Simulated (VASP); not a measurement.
# Be3Te2S (R-3m) in VASP: a series of runs

Be3Te2S is run at these levels: PBE; tasks: relaxation of cell and atoms, single point.

All numbers are computed with VASP 6.6.1; they aren't measurements. Logs are shortened: lines on timing, memory, paths and dates and some standing lists are left out, and cuts for length are marked.

### 1 The cell of the first run

Symmetry: R-3m, No. 166, trigonal system. Conventional cell: a = 5.698 Å, b = 5.698 Å, c = 13.657 Å, α = 90.00°, β = 90.00°, γ = 120.00°. Within 3.7 Å of Be (site symmetry 2/m) lie 2 S at 2.81 Å and 4 Be at 2.85 Å and 6 Te at 3.28 to 3.36 Å. Within 4.3 Å of Te (site symmetry 3m) lie 4 Te at 3.25 to 3.54 Å and 9 Be at 3.28 to 3.36 Å and 3 S at 3.35 Å. S (site symmetry -3m) has 6 Be at 2.81 Å and 6 Te at 3.35 Å within 3.7 Å.

The cell was generated, and may not be a known phase.

### 2 Relaxation of cell and atoms, PBE

The input, INCAR:

```
SYSTEM = Be3Te2S
PREC     = Accurate       ! precision mode
ENCUT    = 600            ! plane-wave cutoff, eV
EDIFF    = 1E-7           ! SCF threshold, eV
ISMEAR   = 0              ! smearing method
SIGMA    = 0.15           ! smearing width, eV
LREAL    = .FALSE.        ! projectors in reciprocal space
LASPH    = .TRUE.         ! aspherical terms in the spheres
NELM     = 120            ! most SCF steps
ALGO     = Normal         ! electronic algorithm
ISIF     = 3              ! what is computed and relaxed
LWAVE    = .FALSE.        ! write WAVECAR
LCHARG   = .FALSE.        ! write CHGCAR
GGA      = PE             ! functional
IBRION   = 2              ! ionic algorithm
NSW      = 36             ! ionic steps
EDIFFG   = -0.08          ! ionic threshold
GGA_COMPAT= .FALSE.      
NELMIN   = 4
```

The input, KPOINTS:

```
Automatic mesh
0
G
  3 3 3
  0 0 0
```

The input, POSCAR:

```
Be3Te2S
1.0
    2.8489602900      1.6448479900      4.5523248500
   -2.8489602900      1.6448479900      4.5523248500
    0.0000000000     -3.2896959800      4.5523248500
Be Te S
3 2 1
Direct
    0.0000000000      0.5000000000      0.0000000000
    0.5000000000      0.0000000000      0.0000000000
    0.0000000000      0.0000000000      0.5000000000
    0.6188781900      0.6188781900      0.6188781900
    0.3811218100      0.3811218100      0.3811218100
    0.0000000000      0.0000000000      0.0000000000
```

Potentials or basis: VASP PAW PBE potentials, release 64 (Be, Te, S).

Run with:

```console
$ cat potpaw_PBE.64/Be/POTCAR potpaw_PBE.64/Te/POTCAR potpaw_PBE.64/S/POTCAR > POTCAR
$ mpirun -np 1 vasp_std > vasp.out
```

OUTCAR:

```text
SYSTEM = Be3Te2S
   PREC = Accurate
   ENCUT = 600
   EDIFF = 1E-7
   ISMEAR = 0
   LREAL = .FALSE.
   LASPH = .TRUE.
   NELM = 120
   ISIF = 3
   GGA = PE
   IBRION = 2
   NSW = 36
   EDIFFG = -0.08
   NELMIN = 4

 ion  position               nearest neighbor table
   1  0.000  0.500  0.000-
   2  0.500  0.000  0.000-
   3  0.000  0.000  0.500-
   4  0.619  0.619  0.619-   5 3.25   5 3.54   5 3.54   5 3.54
   5  0.381  0.381  0.381-   4 3.25   4 3.54   4 3.54   4 3.54
   6  0.000  0.000  0.000-

  LATTYP: Found a trigonal (rhomboedric) cell.
 ALAT       =     5.6165613309
 COS(alpha) =     0.4854094858

  Lattice vectors:

 A1 = (   2.8489602900,   1.6448479900,   4.5523248500)
 A2 = (  -2.8489602900,   1.6448479900,   4.5523248500)
 A3 = (   0.0000000000,  -3.2896959800,   4.5523248500)

Analysis of symmetry for initial positions (statically):
=====================================================================
 Subroutine PRICEL returns:
 Original cell was already a primitive cell.

 Routine SETGRP: Setting up the symmetry group for a
 trigonal (rhombohedral) supercell.

 Subroutine GETGRP returns: Found 12 space group operations
 (whereof 12 operations were pure point group operations)
 out of a pool of 12 trial point group operations.

The static configuration has the point symmetry D_3d.

Analysis of symmetry for dynamics (positions and initial velocities):
=====================================================================
 Subroutine PRICEL returns:
 Original cell was already a primitive cell.

 Routine SETGRP: Setting up the symmetry group for a
 trigonal (rhombohedral) supercell.

 Subroutine GETGRP returns: Found 12 space group operations
 (whereof 12 operations were pure point group operations)
 out of a pool of 12 trial point group operations.

The dynamic configuration has the point symmetry D_3d.

 Subroutine INISYM returns: Found 12 space group operations
 (whereof 12 operations are pure point group operations),
 and found     1 'primitive' translations

----------------------------------------------------------------------------------------

                                     Primitive cell

  volume of cell :     127.9961

  direct lattice vectors                    reciprocal lattice vectors
     2.848960290  1.644847990  4.552324850     0.175502622  0.101326486  0.073222660
    -2.848960290  1.644847990  4.552324850    -0.175502622  0.101326486  0.073222660
     0.000000000 -3.289695980  4.552324850     0.000000000 -0.202652972  0.073222660

  length of vectors
     5.616561331  5.616561331  5.616561331     0.215475718  0.215475718  0.215475718

  position of ions in fractional coordinates (direct lattice)
     1.000000000  0.500000000  0.000000000
     0.500000000  1.000000000  0.000000000
     0.000000000  0.000000000  0.500000000
     0.618878190  0.618878190  0.618878190
     0.381121810  0.381121810  0.381121810
     0.000000000  0.000000000  0.000000000

  ion indices of the primitive-cell ions
   primitive index   ion index
                 1           1
                 2           2
                 3           3
                 4           4
                 5           5
                 6           6

----------------------------------------------------------------------------------------

 KPOINTS: Automatic mesh

Automatic generation of k-mesh.
 Grid dimensions read from file:
 generate k-points for:    3    3    3

 Generating k-lattice:

  Cartesian coordinates                     Fractional coordinates (reciprocal lattice)
     0.058500874  0.033775495  0.024407553     0.333333333 -0.000000000  0.000000000
    -0.058500874  0.033775495  0.024407553    -0.000000000  0.333333333  0.000000000
     0.000000000 -0.067550991  0.024407553     0.000000000  0.000000000  0.333333333

  Length of vectors
     0.071825239  0.071825239  0.071825239

  Shift w.r.t. Gamma in fractional coordinates (k-lattice)
     0.000000000  0.000000000  0.000000000

 Subroutine IBZKPT returns following result:
 ===========================================

 Found      6 irreducible k-points:

 Following reciprocal coordinates:
            Coordinates               Weight
  0.000000  0.000000  0.000000      1.000000
  0.333333 -0.000000 -0.000000      6.000000
  0.333333  0.333333 -0.000000      6.000000
 -0.333333  0.333333  0.000000      6.000000
  0.333333  0.333333  0.333333      2.000000
 -0.333333  0.333333  0.333333      6.000000
   k-points           NKPTS =      6   k-points in BZ     NKDIM =      6   number of bands    NBANDS=     16
   number of dos      NEDOS =    301   number of ions     NIONS =      6
   total plane-waves  NPLWV = 110592
   dimension x,y,z NGX =    48 NGY =   48 NGZ =   48
   dimension x,y,z NGXF=    96 NGYF=   96 NGZF=   96
   ions per type =               3   2   1
   NGX,Y,Z   is equivalent  to a cutoff of  14.21, 14.21, 14.21 a.u.
   NGXF,Y,Z  is equivalent  to a cutoff of  28.42, 28.42, 28.42 a.u.
 SYSTEM =  Be3Te2S
   PREC   = accura    normal or accurate (medium, high low for compatibility)
   ISTART =      0    job   : 0-new  1-cont  2-samecut
   ICHARG =      2    charge: 1-file 2-atom 10-const
   ISPIN  =      1    spin polarized calculation?
   LNONCOLLINEAR =      F non collinear calculations
   LSORBIT =      F    spin-orbit coupling
   LASPH  =      T    aspherical Exc in radial PAW
   ENCUT  =  600.0 eV  44.10 Ry    6.64 a.u.  11.22 11.22 11.22*2*pi/ulx,y,z
   NELM   =    120;   NELMIN=  4; NELMDL= -5     # of ELM steps
   EDIFF  = 0.1E-06   stopping-criterion for ELM
   LREAL  =      F    real-space projection
   EDIFFG = -.8E-01   stopping-criterion for IOM
   NSW    =     36    number of steps for IOM
   IBRION =      2    ionic relax: 0-MD 1-quasi-New 2-CG
   NFREE  =      1    steps in history (QN), initial steepest desc. (CG)
   ISIF   =      3    stress and relaxation
   ISYM   =      2    0-nonsym 1-usesym 2-fastsym
   POTIM  = 0.5000    time-step for ionic-motion
   TEBEG  =    0.0;   TEEND  =   0.0 temperature during run
   PSTRESS=    0.0 pullay stress
   NELECT =      24.0000    total number of electrons
   NUPDOWN=      -1.0000    fix difference up-down
   EMIN   =  10.00;   EMAX   =-10.00  energy-range for DOS
   EFERMI =   0.00;   METHOD = LEGACY
   ISMEAR =     0;   SIGMA  =   0.15  broadening in eV -4-tet -1-fermi 0-gaus
   EFERMI_NEDOS =   21; number of points for ismear=-14 and -15
   IALGO  =     38    algorithm
   IMIX   =      4    mixing-type and parameters
     AMIX     =   0.40;   BMIX     =  1.00
     AMIX_MAG =   1.60;   BMIX_MAG =  1.00
  volume/ion in A,a.u.               =      21.33       143.96
  Fermi-wavevector in a.u.,A,eV,Ry     =   0.937015  1.770701 11.945866  0.877996
  Thomas-Fermi vector in A             =   2.064083
   LORBIT       =      0    0 simple, 1 ext, 2 COOP (PROOUT), +10 PAW based schemes
   GGA     = PE    functional components
   LHFCALC =     F    Hartree Fock is set to
   AEXX    =    0.0000 exact exchange contribution
   IVDW    =     0    specifies the selected vdW correction
   LEPSILON=     F    determine dielectric tensor
   LRPA    =     F    only Hartree local field effects (RPA)
 conjugate gradient relaxation of ions
 non-spin polarized calculation
 Gauss-broadening in eV      SIGMA  =   0.15
  energy-cutoff  :      600.00
  volume of cell :      128.00
 maximum number of plane-waves:      4305
 NGX is ok and might be reduce to    48

--------------------------------------- Ionic step        1  -------------------------------------------

 number of electron      23.9999999 magnetization

 Free energy of the ion-electron system (eV)
  ---------------------------------------------------
  ext. energy  EPLUGINS =         0.00000000
  ---------------------------------------------------
  free energy    TOTEN  =       -16.09697313 eV

  energy without entropy =      -16.05281281  energy(sigma->0) =      -16.07489297

 E-fermi :   5.1858     XC(G=0):  -9.3783

 val. band max:        5.1083742381   @ k =   0.3333   0.3333   0.3333
 cond. band min:       5.1887943427   @ k =  -0.3333   0.3333   0.0000
 fundamental gap:      0.0804201046
 Fermi energy:         5.1858070961

 k-point     1 :       0.0000    0.0000    0.0000
  band No.  band energies     occupation
      1      -8.1419      2.00000
      2      -6.0203      2.00000
      3      -4.5527      2.00000
      4       0.9260      2.00000
      5       0.9979      2.00000
      6       0.9979      2.00000
[... 8 lines left out ...]
     15       5.3470      0.12865
     16       7.7227      0.00000
[... 315 lines left out ...]
 POSITION                                       TOTAL-FORCE (eV/Angst)
 -----------------------------------------------------------------------------------
      1.29084     -0.74526     10.79511         0.000000     -0.000000      0.000000
     -1.29084     -0.74526     10.79511         0.000000     -0.000000      0.000000
     -0.00000      1.49053     10.79511        -0.000000      0.000000      0.000000
     -0.00000      0.00000      7.89991         0.000000      0.000000     -0.113284
     -0.00000      0.00000      5.05422        -0.000000      0.000000      0.113284
     -0.00000      0.00000     12.95413        -0.000000      0.000000      0.000000
 -----------------------------------------------------------------------------------
    total drift:                                0.000000     -0.000000     -0.000000

  FREE ENERGIE OF THE ION-ELECTRON SYSTEM (eV)
  ---------------------------------------------------
  free  energy   TOTEN  =       -17.4960511085 eV

  energy  without entropy=      -17.4727223355  energy(sigma->0) =      -17.48438672

--------------------------------------- Ionic step        7  -------------------------------------------

 number of electron      24.0000000 magnetization

 Free energy of the ion-electron system (eV)
  ---------------------------------------------------
  ext. energy  EPLUGINS =         0.00000000
  ---------------------------------------------------
  free energy    TOTEN  =       -17.49691486 eV

  energy without entropy =      -17.47235434  energy(sigma->0) =      -17.48463460

 E-fermi :   7.8833     XC(G=0): -10.3323

 val. band max:        7.8825117686   @ k =  -0.3333   0.3333   0.0000
 cond. band min:       8.0328273798   @ k =   0.0000   0.0000   0.0000
 fundamental gap:      0.1503156113
 Fermi energy:         7.8833211332

 k-point     1 :       0.0000    0.0000    0.0000
  band No.  band energies     occupation
      1      -7.1560      2.00000
      2      -3.7971      2.00000
      3      -1.7815      2.00000
      4       2.3181      2.00000
      5       2.3181      2.00000
      6       2.7270      2.00000
[... 8 lines left out ...]
     15       8.0328      0.15867
     16      11.0166      0.00000
[... 115 lines left out ...]
 POSITION                                       TOTAL-FORCE (eV/Angst)
 -----------------------------------------------------------------------------------
     -1.29135      0.74556      2.16473        -0.000000      0.000000      0.000000
      1.29135      0.74556      2.16473        -0.000000      0.000000      0.000000
     -0.00000     -1.49112      2.16473         0.000000      0.000000      0.000000
     -0.00000      0.00000      7.91240         0.000000     -0.000000     -0.049226
     -0.00000      0.00000      5.07598        -0.000000      0.000000      0.049226
      0.00000      0.00000      0.00000         0.000000      0.000000      0.000000
 -----------------------------------------------------------------------------------
    total drift:                               -0.000000      0.000000     -0.000000

  FREE ENERGIE OF THE ION-ELECTRON SYSTEM (eV)
  ---------------------------------------------------
  free  energy   TOTEN  =       -17.4969148614 eV

  energy  without entropy=      -17.4723543420  energy(sigma->0) =      -17.48463460

 reached required accuracy - stopping structural energy minimisation
```

Run time: 3.2 min. Hardware: 1 thread of Intel Xeon 8481C, shared host; peak memory 0.33 GiB.

Results:

```
Free energy                           : -17.4969 eV
Relaxed volume                        : 16.67 Å³/atom
Relaxed cell                          : a = 5.257 Å, b = 5.257 Å, c = 5.257 Å, α = 58.85°, β = 58.85°, γ = 58.85°
Space group after relaxing (to 0.1 Å) : R-3m (No. 166)
Energy gained by relaxing             : 233.3 meV/atom
Ionic steps                           : 7
Pressure after relaxing               : 0.0 GPa
Largest force after relaxing          : 0.049 eV/Å
Band gap on the k mesh                : zero (bands 12 and 13 overlap by 2.12 eV)
```

Forces on the atoms (eV/Å):
```
Be   0.000  0.000  0.000
Be   0.000  0.000  0.000
Be   0.000  0.000  0.000
Te   0.000  0.000 -0.049
Te   0.000  0.000  0.049
S    0.000  0.000  0.000
```

The path:
```csv
step,energy change (eV),largest force (eV/Å),pressure (GPa),volume (Å³)
1,0.0000,1.1808,-11.14,128.00
2,-1.2922,0.3341,-1.44,102.42
3,-1.2996,0.1968,-0.20,100.77
4,-1.3477,0.3215,0.08,99.95
5,-1.3839,0.3663,0.77,98.52
6,-1.3991,0.1133,0.17,99.70
7,-1.3999,0.0492,0.01,100.04
```

Final structure:
```yaml
crystal:
  lattice:
    - [2.58269, 1.49112, 4.32946]
    - [-2.58269, 1.49112, 4.32946]
    - [0.00000, -2.98224, 4.32946]
  atoms:
    - { symbol: Be, position: [0.00000, 0.50000, 0.00000] }
    - { symbol: Be, position: [0.50000, 0.00000, 0.00000] }
    - { symbol: Be, position: [0.00000, 0.00000, 0.50000] }
    - { symbol: Te, position: [0.60919, 0.60919, 0.60919] }
    - { symbol: Te, position: [0.39081, 0.39081, 0.39081] }
    - { symbol: S, position: [0.00000, 0.00000, 0.00000] }
```

Caveat: the k points lie up to 0.50 Å⁻¹ apart in the final cell, too coarse for converged energies and pressures of a metal; the volume moved by over 15 % at a fixed basis, so the end points are rough; spin-orbit coupling is left out, which moves the levels of the heavy elements; the relaxation stopped at a loose force limit of 0.08 eV/Å, so its end isn't a converged minimum.

### 3 Single point, PBE

This run uses another cell than the first one, of 22.58 Å³/atom.

The input, INCAR:

```
SYSTEM = Be3Te2S
  PREC = Accurate
  ENCUT = 600
  EDIFF = 1E-6
  ISMEAR = 0
  SIGMA = 0.15
  LREAL = .FALSE.
  LASPH = .TRUE.
  NELM = 120
  ALGO = Normal
  ISIF = 2
  LWAVE = .FALSE.
  LCHARG = .FALSE.
  GGA = PE
  NBANDS = 21
  GGA_COMPAT = .FALSE.
```

The input, KPOINTS:

```
regular mesh
0
G
  3 3 3
  0 0 0
```

The input, POSCAR:

```
Be3Te2S
1.0
    2.5471661798      1.4706070796      6.0271223169
   -2.5471661798      1.4706070796      6.0271223169
    0.0000000000     -2.9412141592      6.0271223169
Be Te S
3 2 1
Direct
    0.0000000000      0.0000000000      0.5000000000
    0.5000000000      0.0000000000      0.0000000000
    0.0000000000      0.5000000000      0.0000000000
    0.2688695167      0.2688695167      0.2688695167
    0.7311304833      0.7311304833      0.7311304833
    0.5000000000      0.5000000000      0.5000000000
```

Potentials or basis: VASP PAW PBE potentials, release 64 (Be, Te, S).

Run with:

```console
$ cat potpaw_PBE.64/Be/POTCAR potpaw_PBE.64/Te/POTCAR potpaw_PBE.64/S/POTCAR > POTCAR
$ mpirun -np 1 vasp_std > vasp.out
```

It took 61 s on 1 thread of Intel Xeon 8481C, shared host; peak memory 0.36 GiB.

Results (log left out):

```
Free energy            : -20.6141 eV
Pressure               : 0.3 GPa
Largest force          : 0.081 eV/Å
Band gap on the k mesh : 0.52 eV (least direct gap 0.74 eV)
```

Forces on the atoms (eV/Å):
```
Be   0.000  0.000  0.000
Be   0.000  0.000  0.000
Be   0.000  0.000  0.000
Te   0.000  0.000  0.081
Te   0.000  0.000 -0.081
S    0.000  0.000  0.000
```

Stress tensor (GPa, compression positive):
```
0.10 0.00 0.00
0.00 0.10 0.00
0.00 0.00 0.69
```

Levels at points of the mesh, in eV from the valence-band top:
```tsv
k point	band 9	band 10	band 11	band 12	band 13	band 14	band 15	band 16
(0.00, 0.00, 0.00)	-2.68	-2.23	-1.17	-1.17	1.32	2.02	2.51	2.51
```

Caveat: the k points lie up to 0.49 Å⁻¹ apart; semilocal functionals underestimate gaps, and a narrow one can read as zero; spin-orbit coupling is left out, which moves the levels of the heavy elements. A k mesh can miss the band edges.

The gap in the log of VASP goes by the Fermi energy; the results here count the filled bands.